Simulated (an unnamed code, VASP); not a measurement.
# PbSe in VASP and in the unnamed code

```xyz
2
Lattice="0.0000 3.0032 3.0032 3.0032 0.0000 3.0032 3.0032 3.0032 0.0000" Properties=species:S:1:pos:R:3 pbc="T T T"
Pb    0.0000    0.0000    0.0000
Se    3.0032    3.0032    3.0032
```

Alike in both runs: task single point; functional PBE; k mesh 7 × 7 × 7; occupations methfessel-paxton of order 1, width 0.0832 eV; no spin polarisation.

|  | VASP | unnamed code |
| --- | --- | --- |
| version | VASP 6.6.1 | unnamed code |
| potentials or method | VASP PAW PBE potentials, release 64 (Pb_d, Se), cutoff 500 eV | PAW plane waves |
| valence electrons in the cell | 20 | 30 |

|  | VASP | unnamed code | unnamed code less VASP |
| --- | --- | --- | --- |
| pressure (GPa) | 6.0 | 6.0 | +0.01 |

VASP's potentials hold 20 valence electrons a cell and the unnamed code's 30, so a difference there can come from the potentials and not from the codes.

Spin-orbit coupling is off throughout.
